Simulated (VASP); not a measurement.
# SnO2 (P6_3/mmc) in VASP: notebook

Runs on SnO2. Level: PBE+D3(BJ). Tasks: single point.

Everything below comes from runs of VASP 6.6.1. Logs are shortened: lines on timing, memory, paths and dates and some standing lists are left out, and cuts for length are marked.

## 1. The cell of the first run

It takes space group P6_3/mmc (No. 194, hexagonal). Conventional cell: a = 3.297 Å, b = 3.297 Å, c = 10.193 Å, α = 90.00°, β = 90.00°, γ = 120.00°. Sn (site symmetry -3m) has 6 O at 2.15 Å within 2.8 Å. Within 2.8 Å of O (site symmetry 3m) lie 3 Sn at 2.15 Å and 3 O at 2.76 Å.

## 2. Single point, PBE+D3(BJ) (16.00 Å³/atom)

The input, INCAR:

```
  PREC = Accurate
  ENCUT = 520
  EDIFF = 1E-6
  ISMEAR = 0
  SIGMA = 0.05
  LREAL = F
  LASPH = T
  NELM = 60
  ALGO = Normal
  ISIF = 2
  LWAVE = F
  LCHARG = T
  GGA = PE
  IVDW = 12
  LELF = T
  LVHAR = T
  NBANDS = 35
```

The input, KPOINTS:

```
Automatic mesh
0
Gamma
  12 12 4
```

The input, POSCAR:

```
SnO2
1.0
    3.2972348909      0.0000000000      0.0000000000
   -1.6486174454      2.8554891778      0.0000000000
    0.0000000000      0.0000000000     10.1930719417
Sn O
2 4
Direct
    0.0000000000      0.0000000000      0.5000000000
    0.0000000000      0.0000000000      0.0000000000
    0.6666666667      0.3333333333      0.4017901367
    0.6666666667      0.3333333333      0.0982098633
    0.3333333333      0.6666666667      0.5982098633
    0.3333333333      0.6666666667      0.9017901367
```

Potentials or basis: VASP PAW PBE potentials, release 64 (Sn_d, O).

On the command line:

```sh
$ cat potpaw_PBE.64/Sn_d/POTCAR potpaw_PBE.64/O/POTCAR > POTCAR
$ mpirun -np 1 vasp_std > vasp.out
```

OUTCAR:

```text
PREC = Accurate
   ENCUT = 520
   EDIFF = 1E-6
   ISMEAR = 0
   LREAL = F
   LASPH = T
   NELM = 60
   ISIF = 2
   GGA = PE
   IVDW = 12
 IVDW          = 12

 ion  position               nearest neighbor table
   1  0.000  0.000  0.500-   3 2.15   5 2.15   3 2.15   5 2.15   3 2.15   5 2.15
   2  0.000  0.000  0.000-   4 2.15   6 2.15   4 2.15   6 2.15   4 2.15   6 2.15
   3  0.667  0.333  0.402-   1 2.15   1 2.15   1 2.15
   4  0.667  0.333  0.098-   2 2.15   2 2.15   2 2.15
   5  0.333  0.667  0.598-   1 2.15   1 2.15   1 2.15
   6  0.333  0.667  0.902-   2 2.15   2 2.15   2 2.15

  LATTYP: Found a hexagonal cell.
 ALAT       =     3.2972348909
 C/A-ratio  =     3.0914000000

  Lattice vectors:

 A1 = (   3.2972348909,   0.0000000000,   0.0000000000)
 A2 = (  -1.6486174454,   2.8554891778,   0.0000000000)
 A3 = (   0.0000000000,   0.0000000000,  10.1930719417)

Analysis of symmetry for initial positions (statically):
=====================================================================
 Subroutine PRICEL returns:
 Original cell was already a primitive cell.

 Routine SETGRP: Setting up the symmetry group for a
 hexagonal supercell.

 Subroutine GETGRP returns: Found 24 space group operations
 (whereof 12 operations were pure point group operations)
 out of a pool of 24 trial point group operations.

The static configuration has the point symmetry D_3d.
 The point group associated with its full space group is D_6h.

Analysis of symmetry for dynamics (positions and initial velocities):
=====================================================================
 Subroutine PRICEL returns:
 Original cell was already a primitive cell.

 Routine SETGRP: Setting up the symmetry group for a
 hexagonal supercell.

 Subroutine GETGRP returns: Found 24 space group operations
 (whereof 12 operations were pure point group operations)
 out of a pool of 24 trial point group operations.

The dynamic configuration has the point symmetry D_3d.
 The point group associated with its full space group is D_6h.

 Subroutine INISYM returns: Found 24 space group operations
 (whereof 12 operations are pure point group operations),
 and found     1 'primitive' translations

----------------------------------------------------------------------------------------

                                     Primitive cell

  volume of cell :      95.9700

  direct lattice vectors                    reciprocal lattice vectors
     3.297234891  0.000000000  0.000000000     0.303284429  0.175101347  0.000000000
    -1.648617445  2.855489178  0.000000000     0.000000000  0.350202693  0.000000000
     0.000000000  0.000000000 10.193071942     0.000000000  0.000000000  0.098105851

  length of vectors
     3.297234891  3.297234891 10.193071942     0.350202693  0.350202693  0.098105851

  position of ions in fractional coordinates (direct lattice)
     0.000000000  0.000000000  0.500000000
     0.000000000  0.000000000  0.000000000
     0.666666667  0.333333333  0.401790137
     0.666666667  0.333333333  0.098209863
     0.333333333  0.666666667  0.598209863
     0.333333333  0.666666667  0.901790137

  ion indices of the primitive-cell ions
   primitive index   ion index
                 1           1
                 2           2
                 3           3
                 4           4
                 5           5
                 6           6

----------------------------------------------------------------------------------------

 KPOINTS: Automatic mesh

Automatic generation of k-mesh.
 Grid dimensions read from file:
 generate k-points for:   12   12    4

 Generating k-lattice:

  Cartesian coordinates                     Fractional coordinates (reciprocal lattice)
     0.025273702  0.014591779  0.000000000     0.083333333 -0.000000000  0.000000000
     0.000000000  0.029183558  0.000000000     0.000000000  0.083333333  0.000000000
     0.000000000  0.000000000  0.024526463     0.000000000  0.000000000  0.250000000

  Length of vectors
     0.029183558  0.029183558  0.024526463

  Shift w.r.t. Gamma in fractional coordinates (k-lattice)
     0.000000000  0.000000000  0.000000000

 Subroutine IBZKPT returns following result:
 ===========================================

 Found     57 irreducible k-points:

 Following reciprocal coordinates:
            Coordinates               Weight
  0.000000  0.000000  0.000000      1.000000
  0.083333  0.000000  0.000000      6.000000
  0.166667  0.000000  0.000000      6.000000
  0.250000  0.000000  0.000000      6.000000
  0.333333  0.000000  0.000000      6.000000
  0.416667  0.000000  0.000000      6.000000
[... 16 lines left out ...]
  0.250000  0.000000  0.250000     12.000000
  0.333333  0.000000  0.250000     12.000000
 [... further k-points ...]
   k-points           NKPTS =     57   k-points in BZ     NKDIM =     57   number of bands    NBANDS=     35
   number of dos      NEDOS =    301   number of ions     NIONS =      6
   total plane-waves  NPLWV =  62720
   dimension x,y,z NGX =    28 NGY =   28 NGZ =   80
   dimension x,y,z NGXF=    56 NGYF=   56 NGZF=  160
   ions per type =               2   4
   NGX,Y,Z   is equivalent  to a cutoff of  14.12, 14.12, 13.05 a.u.
   NGXF,Y,Z  is equivalent  to a cutoff of  28.24, 28.24, 26.10 a.u.
 SYSTEM =  unknown system
   PREC   = accura    normal or accurate (medium, high low for compatibility)
   ISTART =      0    job   : 0-new  1-cont  2-samecut
   ICHARG =      2    charge: 1-file 2-atom 10-const
   ISPIN  =      1    spin polarized calculation?
   LNONCOLLINEAR =      F non collinear calculations
   LSORBIT =      F    spin-orbit coupling
   LASPH  =      T    aspherical Exc in radial PAW
   ENCUT  =  520.0 eV  38.22 Ry    6.18 a.u.   6.13  6.13 18.95*2*pi/ulx,y,z
   NELM   =     60;   NELMIN=  2; NELMDL= -5     # of ELM steps
   EDIFF  = 0.1E-05   stopping-criterion for ELM
   LREAL  =      F    real-space projection
   EDIFFG = 0.1E-04   stopping-criterion for IOM
   NSW    =      0    number of steps for IOM
   IBRION =     -1    ionic relax: 0-MD 1-quasi-New 2-CG
   NFREE  =      0    steps in history (QN), initial steepest desc. (CG)
   ISIF   =      2    stress and relaxation
   ISYM   =      2    0-nonsym 1-usesym 2-fastsym
   POTIM  = 0.5000    time-step for ionic-motion
   TEBEG  =    0.0;   TEEND  =   0.0 temperature during run
   PSTRESS=    0.0 pullay stress
   NELECT =      52.0000    total number of electrons
   NUPDOWN=      -1.0000    fix difference up-down
   EMIN   =  10.00;   EMAX   =-10.00  energy-range for DOS
   EFERMI =   0.00;   METHOD = LEGACY
   ISMEAR =     0;   SIGMA  =   0.05  broadening in eV -4-tet -1-fermi 0-gaus
   EFERMI_NEDOS =   21; number of points for ismear=-14 and -15
   IALGO  =     38    algorithm
   IMIX   =      4    mixing-type and parameters
     AMIX     =   0.40;   BMIX     =  1.00
     AMIX_MAG =   1.60;   BMIX_MAG =  1.00
  volume/ion in A,a.u.               =      16.00       107.94
  Fermi-wavevector in a.u.,A,eV,Ry     =   1.334640  2.522104 24.235565  1.781264
  Thomas-Fermi vector in A             =   2.463406
   LORBIT       =      0    0 simple, 1 ext, 2 COOP (PROOUT), +10 PAW based schemes
   GGA     = PE    functional components
   LHFCALC =     F    Hartree Fock is set to
   AEXX    =    0.0000 exact exchange contribution
   IVDW    =    12    specifies the selected vdW correction
   LEPSILON=     F    determine dielectric tensor
   LRPA    =     F    only Hartree local field effects (RPA)
 non-spin polarized calculation
 Gauss-broadening in eV      SIGMA  =   0.05
  energy-cutoff  :      520.00
  volume of cell :       95.97
 maximum number of plane-waves:      2628
 NGX is ok and might be reduce to    28

 number of electron      52.0000010 magnetization

 Free energy of the ion-electron system (eV)
  ---------------------------------------------------
  ext. energy  EPLUGINS =         0.00000000
  ---------------------------------------------------
  free energy    TOTEN  =       -36.22440384 eV

  energy without entropy =      -36.22440384  energy(sigma->0) =      -36.22440384

 E-fermi :   2.7414     XC(G=0):  -9.3768

 val. band max:        2.5319205691   @ k =   0.2500   0.1667   0.0000
 cond. band min:       4.0524188207   @ k =   0.0000   0.0000   0.0000
 fundamental gap:      1.5204982515
 Fermi energy:         2.7413526515

 k-point     1 :       0.0000    0.0000    0.0000
  band No.  band energies     occupation
      1     -17.6916      2.00000
      2     -17.6907      2.00000
      3     -17.4913      2.00000
      4     -17.4913      2.00000
      5     -17.4912      2.00000
      6     -17.4912      2.00000
[... 27 lines left out ...]
     34      13.0317      0.00000
     35      13.0319      0.00000

 k-point     2 :       0.0833    0.0000    0.0000
  band No.  band energies     occupation
      1     -17.6720      2.00000
      2     -17.6711      2.00000
      3     -17.5372      2.00000
      4     -17.5365      2.00000
      5     -17.4806      2.00000
      6     -17.4805      2.00000
[... 27 lines left out ...]
     34      13.1744      0.00000
     35      13.3762      0.00000

 k-point     3 :       0.1667    0.0000    0.0000
  band No.  band energies     occupation
      1     -17.6935      2.00000
      2     -17.6916      2.00000
      3     -17.5891      2.00000
      4     -17.5880      2.00000
      5     -17.4567      2.00000
      6     -17.4566      2.00000
[... 27 lines left out ...]
     34      13.5446      0.00000
     35      13.5613      0.00000
[... 723 lines left out ...]
 k-point    23 :       0.2500    0.0000    0.2500
  band No.  band energies     occupation
      1     -17.8522      2.00000
      2     -17.8497      2.00000
      3     -17.5286      2.00000
      4     -17.5280      2.00000
      5     -17.4405      2.00000
      6     -17.4404      2.00000
[... 27 lines left out ...]
     34      13.9603      0.00000
     35      14.0120      0.00000

 k-point    24 :       0.3333    0.0000    0.2500
  band No.  band energies     occupation
      1     -18.0049      2.00000
      2     -18.0018      2.00000
      3     -17.4871      2.00000
      4     -17.4865      2.00000
      5     -17.4387      2.00000
      6     -17.4386      2.00000
[... 27 lines left out ...]
     34      14.3458      0.00000
     35      14.4026      0.00000

 [... further k-points ...]

------------------------ aborting loop because EDIFF is reached ----------------------------------------

 Edisp (eV)   -0.94875

 E8    (eV) :    -0.3716

  FORCE on cell =-STRESS in cart. coord.  units (eV):
  Direction    XX          YY          ZZ          XY          YZ          ZX
  --------------------------------------------------------------------------------------
  -------------------------------------------------------------------------------------
  Total      -5.15407    -5.15407    -0.92784    -0.00000    -0.00000     0.00000
  in kB     -86.04497   -86.04497   -15.48986    -0.00000    -0.00000     0.00000
  external pressure =      -62.53 kB  Pullay stress =        0.00 kB

 VOLUME and BASIS-vectors are now :
 -----------------------------------------------------------------------------
  energy-cutoff  :      520.00
  volume of cell :       95.97
      direct lattice vectors                 reciprocal lattice vectors
     3.297234891  0.000000000  0.000000000     0.303284429  0.175101347  0.000000000
    -1.648617445  2.855489178  0.000000000     0.000000000  0.350202693  0.000000000
     0.000000000  0.000000000 10.193071942     0.000000000  0.000000000  0.098105851

 POSITION                                       TOTAL-FORCE (eV/Angst)
 -----------------------------------------------------------------------------------
      0.00000      0.00000      5.09654        -0.000000     -0.000000      0.000000
      0.00000      0.00000      0.00000        -0.000000     -0.000000      0.000000
      1.64862      0.95183      4.09548        -0.000000     -0.000000      0.267147
      1.64862      0.95183      1.00106        -0.000000      0.000000     -0.267147
     -0.00000      1.90366      6.09760         0.000000      0.000000     -0.267147
     -0.00000      1.90366      9.19201         0.000000      0.000000      0.267147
 -----------------------------------------------------------------------------------
    total drift:                               -0.000000     -0.000000     -0.000000

  FREE ENERGIE OF THE ION-ELECTRON SYSTEM (eV)
  ---------------------------------------------------
  free  energy   TOTEN  =       -37.1731564343 eV

  energy  without entropy=      -37.1731564343  energy(sigma->0) =      -37.17315643
```

It took 5.8 min on 1 thread of Oxide Virtual Turin-like, shared host; peak memory 0.3 GiB.

Results:

```
Free energy                : -37.1732 eV
Pressure                   : -6.3 GPa
Largest force              : 0.267 eV/Å
Band gap on the k mesh     : 1.52 eV (least direct gap 1.84 eV)
Dispersion energy per atom : -0.158 eV
```

Forces in eV/Å, atoms in the order of the input:
```
Sn   0.000  0.000  0.000
Sn   0.000  0.000  0.000
O    0.000  0.000  0.267
O    0.000  0.000 -0.267
O    0.000  0.000 -0.267
O    0.000  0.000  0.267
```

Caveat: the stress differs along the axes, from -9 to -2 GPa; spin-orbit coupling is left out, which moves the levels of the heavy elements. A k mesh can miss the band edges.

## 3. Single point, PBE+D3(BJ) (15.99 Å³/atom)

The input, INCAR:

```
  PREC = Accurate
  ENCUT = 520
  EDIFF = 1E-6
  ISMEAR = 0
  SIGMA = 0.05
  LREAL = False
  LASPH = True
  NELM = 100
  ALGO = Normal
  ISIF = 2
  LWAVE = False
  LCHARG = True
  GGA = PE
  IVDW = 12
  LELF = True
  LVHAR = True
  NBANDS = 35
```

KPOINTS is that of step 2.

POSCAR, as its differences from that of step 2:

```diff
@@ -2,5 +2,5 @@
 1.0
-    3.2972348909      0.0000000000      0.0000000000
-   -1.6486174454      2.8554891778      0.0000000000
-    0.0000000000      0.0000000000     10.1930719417
+    3.2103024413      0.0000000000      0.0000000000
+   -1.6051512206      2.7802034680      0.0000000000
+    0.0000000000      0.0000000000     10.7525869969
 Sn O
```

Potentials or basis: VASP PAW PBE potentials, release 64 (Sn_d, O).

On the command line:

```sh
$ cat potpaw_PBE.64/Sn_d/POTCAR potpaw_PBE.64/O/POTCAR > POTCAR
$ mpirun -np 1 vasp_std > vasp.out
```

It took 3.7 min on 1 thread of Oxide Virtual Turin-like, shared host; peak memory 0.27 GiB.

Results (log left out):

```yaml
Free_energy: -37.2515 eV
Pressure: -2.4 GPa
Largest_force: 0.459 eV/Å
Band_gap_on_the_k_mesh: 2.12 eV (least direct gap 2.44 eV)
Dispersion_energy_per_atom: -0.158 eV
```

Forces in eV/Å, atoms in the order of the input:
```
Sn   0.000  0.000  0.000
Sn   0.000  0.000  0.000
O    0.000  0.000  0.459
O    0.000  0.000 -0.459
O    0.000  0.000 -0.459
O    0.000  0.000  0.459
```

Stress tensor (GPa, compression positive):
```
-1.66  0.00  0.00
 0.00 -1.66  0.00
 0.00  0.00 -3.96
```

Levels at points of the mesh, in eV from the valence-band top:
```csv
k point,band 24,band 25,band 26,band 27,band 28,band 29
"(0.00, 0.00, 0.00)",-0.76,-0.76,-0.32,2.12,2.87,5.41
"(0.50, 0.00, 0.00)",-0.51,-0.49,-0.06,5.01,5.16,6.87
"(0.00, 0.00, 0.50)",-0.78,-0.68,-0.68,2.51,2.51,5.60
"(0.50, 0.00, 0.50)",-0.53,-0.25,-0.25,5.08,5.08,7.14
```

Caveat: spin-orbit coupling is left out, which moves the levels of the heavy elements.

(Continued in part 2 of 2.)
